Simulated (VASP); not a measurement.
# SnO2 in VASP: notebook, part 3 of 3

VASP 6.6.1. Earlier steps stand in the parts before.

## Step 6: Single point, PBE+D3(BJ)

This run uses another cell than the first one.

Input file INCAR:

```
SYSTEM = SnO2
PREC = Accurate ; ENCUT = 520
EDIFF = 1E-6 ; ISMEAR = 0
SIGMA = 0.02 ; LREAL = .False.
LASPH = .True. ; NELM = 120
ALGO = Normal ; ISIF = 2
LWAVE = .False. ; LCHARG = .False.
LDIPOL = .True. ; IDIPOL = 3
DIPOL = 0.5 0.5 0.500 ; GGA = PE
IVDW = 12 ; NBANDS = 20
GGA_COMPAT = .False. ; NELMDL = -8
```

Input file KPOINTS:

```
Automatic mesh
0
Gamma
  9 9 1
  0 0 0
```

Input file POSCAR:

```
SnO2
1.0
    3.0440000000      0.0000000000      0.0000000000
   -1.5220000000      2.6361813291      0.0000000000
    0.0000000000      0.0000000000     32.0000000000
Sn O
1 2
Direct
    0.0000000000      0.0000000000      0.5000000000
    0.3333333333      0.6666666667      0.5350312500
    0.6666666667      0.3333333333      0.4649687500
```

Potentials or basis: VASP PAW PBE potentials, release 64 (Sn_d, O).

On the command line:

```sh
$ cat potpaw_PBE.64/Sn_d/POTCAR potpaw_PBE.64/O/POTCAR > POTCAR
$ mpirun -np 1 vasp_std > vasp.out
```

OUTCAR:

```text
SYSTEM = SnO2
   PREC = Accurate
   ENCUT = 520
   EDIFF = 1E-6
   ISMEAR = 0
   LREAL = .False.
   LASPH = .True.
   NELM = 120
   ISIF = 2
   GGA = PE
   IVDW = 12
   NELMDL = -8
 IVDW          = 12

 ion  position               nearest neighbor table
   1  0.000  0.000  0.500-   2 2.08   3 2.08   2 2.08   3 2.08   3 2.08   2 2.08
   2  0.333  0.667  0.535-   1 2.08   1 2.08   1 2.08
   3  0.667  0.333  0.465-   1 2.08   1 2.08   1 2.08

  LATTYP: Found a hexagonal cell.
 ALAT       =     3.0440000000
 C/A-ratio  =    10.5124835742

  Lattice vectors:

 A1 = (   3.0440000000,   0.0000000000,   0.0000000000)
 A2 = (  -1.5220000000,   2.6361813291,   0.0000000000)
 A3 = (   0.0000000000,   0.0000000000,  32.0000000000)

Analysis of symmetry for initial positions (statically):
=====================================================================
 Subroutine PRICEL returns:
 Original cell was already a primitive cell.

 Routine SETGRP: Setting up the symmetry group for a
 hexagonal supercell.

 Subroutine GETGRP returns: Found 12 space group operations
 (whereof 12 operations were pure point group operations)
 out of a pool of 24 trial point group operations.

[... 157 lines left out ...]
 cond. band min:      -3.5473157740   @ k =   0.0000   0.0000   0.0000
 fundamental gap:      3.4534507770
 Fermi energy:        -6.8238599759

 k-point     1 :       0.0000    0.0000    0.0000
  band No.  band energies     occupation
      1     -26.6560      2.00000
      2     -26.4935      2.00000
      3     -26.4935      2.00000
      4     -26.1532      2.00000
      5     -26.1532      2.00000
      6     -25.0531      2.00000
[... 265 lines left out ...]
     19       7.1956      0.00000
     20       7.1956      0.00000

------------------------ aborting loop because EDIFF is reached ----------------------------------------

 vacuum level on the upper side and lower side of the slab       (xc-potential included)        -0.008        -0.008

 Edisp (eV)   -0.39063

 E8    (eV) :    -0.1646

  FORCE on cell =-STRESS in cart. coord.  units (eV):
  Direction    XX          YY          ZZ          XY          YZ          ZX
  --------------------------------------------------------------------------------------
  -------------------------------------------------------------------------------------
  Total       5.17401     5.17401    -0.77147     0.00000     0.00000    -0.00000
  in kB      32.28258    32.28258    -4.81350     0.00000     0.00000    -0.00000
  external pressure =       19.92 kB  Pullay stress =        0.00 kB

 VOLUME and BASIS-vectors are now :
 -----------------------------------------------------------------------------
  energy-cutoff  :      520.00
  volume of cell :      256.79
      direct lattice vectors                 reciprocal lattice vectors
     3.044000000  0.000000000  0.000000000     0.328515112  0.189668288  0.000000000
    -1.522000000  2.636181329  0.000000000     0.000000000  0.379336576  0.000000000
     0.000000000  0.000000000 32.000000000     0.000000000  0.000000000  0.031250000

 POSITION                                       TOTAL-FORCE (eV/Angst)
 -----------------------------------------------------------------------------------
      0.00000      0.00000     16.00000         0.000000      0.000000     -0.000000
     -0.00000      1.75745     17.12100         0.000000      0.000000     -0.319159
      1.52200      0.87873     14.87900        -0.000000     -0.000000      0.319159
 -----------------------------------------------------------------------------------
    total drift:                                0.000000      0.000000      0.000000

  FREE ENERGIE OF THE ION-ELECTRON SYSTEM (eV)
  ---------------------------------------------------
  free  energy   TOTEN  =       -18.2113610819 eV

  energy  without entropy=      -18.2113610819  energy(sigma->0) =      -18.21136108

 vacuum level on the upper side and lower side of the slab         1.961         1.961
```

stdout:

```text
POSCAR found type information on POSCAR SnO
 POSCAR found :  2 types and       3 ions
 scaLAPACK will be used
 LDA part: xc-table for (Slater+PW92), standard interpolation
 POSCAR, INCAR and KPOINTS ok, starting setup
 FFT: planning ... GRIDC
 FFT: planning ... GRID_SOFT
 FFT: planning ... GRID
 WAVECAR not read
 entering main loop
```

It took 2.3 min on 1 thread of Intel Xeon 8481C, shared host; peak memory 0.39 GiB.

Results:

```
Free energy                : -18.2114 eV
Largest force              : 0.319 eV/Å
Band gap on the k mesh     : 3.45 eV (least direct gap 3.63 eV)
Dispersion energy per atom : -0.130 eV
```

Forces on the atoms (eV/Å):
```
Sn   0.000  0.000  0.000
O    0.000  0.000 -0.319
O    0.000  0.000  0.319
```

Caveat: spin-orbit coupling is left out, which moves the levels of the heavy elements.

## Step 7: Summary

| cell | gap on the mesh (eV) | largest force (eV/Å) |
| --- | --- | --- |
| a = 2.958, b = 2.958, c = 32.000 Å, angles 90.0, 90.0, 120.0°, 3 atoms, atomic positions A | 4.11 | 1.07 |
| a = 3.387, b = 3.387, c = 32.000 Å, angles 90.0, 90.0, 120.0°, 3 atoms, atomic positions A | 1.76 | 1.43 |
| a = 3.129, b = 3.129, c = 32.000 Å, angles 90.0, 90.0, 120.0°, 3 atoms, atomic positions B | 3.35 | 1.83 |
| a = 3.387, b = 3.387, c = 32.000 Å, angles 90.0, 90.0, 120.0°, 3 atoms, atomic positions C | 1.77 | 1.75 |
| a = 3.044, b = 3.044, c = 32.000 Å, angles 90.0, 90.0, 120.0°, 3 atoms, atomic positions C | 3.45 | 0.32 |

Alike in all rows: task single point; level PBE+D3(BJ); potentials or basis VASP PAW PBE potentials, release 64 (Sn_d, O); no spin polarisation; k mesh 9 × 9 × 1; cutoff (eV) 520; smearing gaussian 0.02 eV.

Caveats: spin-orbit coupling is left out, which moves the levels of the heavy elements.

Absolute energies hang on the potentials; compare differences alone.
